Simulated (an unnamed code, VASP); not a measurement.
# H3C3Cl: VASP beside the unnamed code

The input INCAR:

```
SYSTEM = H3C3Cl
  ALGO = Normal
  EDIFF = 1E-6
  ENCUT = 520
  GGA = RE
  GGA_COMPAT = .FALSE.
  ISIF = 2
  ISMEAR = 0
  IVDW = 12
  LASPH = .TRUE.
  LCHARG = .TRUE.
  LELF = .TRUE.
  LREAL = .FALSE.
  LVHAR = .TRUE.
  LWAVE = .FALSE.
  NBANDS = 20
  NELM = 120
  NELMDL = -8
  PREC = Accurate
  SIGMA = 0.005
```

Contents of KPOINTS:

```
k-points
0
G
  1 1 1
  0 0 0
```

POSCAR

```
H3C3Cl
1.0
   14.5438257926      0.0000000000      0.0000000000
    0.0000000000     15.0438257926      0.0000000000
    0.0000000000      0.0000000000     15.5438257926
C Cl H
3 1 3
Direct
    0.5769930000      0.4193497000      0.5318577000
    0.5221038800      0.4754831500      0.5103443300
    0.4556182900      0.5416919100      0.4849516800
    0.5096804200      0.6451010300      0.4522279800
    0.6256937600      0.3697739500      0.5508218500
    0.4092328100      0.5585531800      0.5381055500
    0.4146495400      0.5193389400      0.4298346500
```

Input for the unnamed code:

```yaml
crystal:
  lattice:
    - [14.5438257926, 0.0, 0.0]
    - [0.0, 15.0438257926, 0.0]
    - [0.0, 0.0, 15.5438257926]
  atoms:
    - { symbol: C, position: [0.576993, 0.4193497, 0.5318577] }
    - { symbol: C, position: [0.52210388, 0.47548315, 0.51034433] }
    - { symbol: C, position: [0.45561829, 0.54169191, 0.48495168] }
    - { symbol: Cl, position: [0.50968042, 0.64510103, 0.45222798] }
    - { symbol: H, position: [0.62569376, 0.36977395, 0.55082185] }
    - { symbol: H, position: [0.40923281, 0.55855318, 0.53810555] }
    - { symbol: H, position: [0.41464954, 0.51933894, 0.42983465] }
hamiltonian:
  xc: revpbe
  dispersion: d3bj
kpoints:
  mp_grid: { grid: [1, 1, 1] }
scf:
  occupations: { method: gaussian, width: 0.005 }
  max_iter: 140
  lower_state_search: "off"
output:
  forces: true
```

Alike in both runs: task single point; functional revPBE; dispersion D3(BJ); k mesh 1 × 1 × 1; occupations gaussian, width 0.005 eV; no spin polarisation.

```csv
,VASP,unnamed code
version,VASP 6.6.1,unnamed code
potentials or method,"VASP PAW PBE potentials, release 64 (C, Cl, H)","scalar-relativistic, plane waves, PAW"
plane-wave cutoff (eV),520,420
valence electrons in the cell,22,22
```

The unnamed code gave:

| Property | Result |
| --- | --- |
| rms of the force components (eV/Å) | 0.067 |

Estimate VASP's values.

rms of the force components (eV/Å): 0.088.

VASP's potentials were made for PBE, not for revPBE. Atom by atom the forces differ by 0.047 eV/Å (rms over components).

How long it took:

|  | VASP | unnamed code |
| --- | --- | --- |
| wall time | not given | 3.5 s |
| run on | 1 core | 2 threads |
| processor | Intel Xeon 8481C | AMD EPYC 7R13 (Zen 3) |
| GPUs | none | 1 NVIDIA H100 GPU |
| launch command | `mpirun -np 1 vasp_gam > vasp.out` | not recorded |

Each time is that of a single run on a shared host, so it is rough. A run may also have computed things that aren't shown. The unnamed code was a development build.
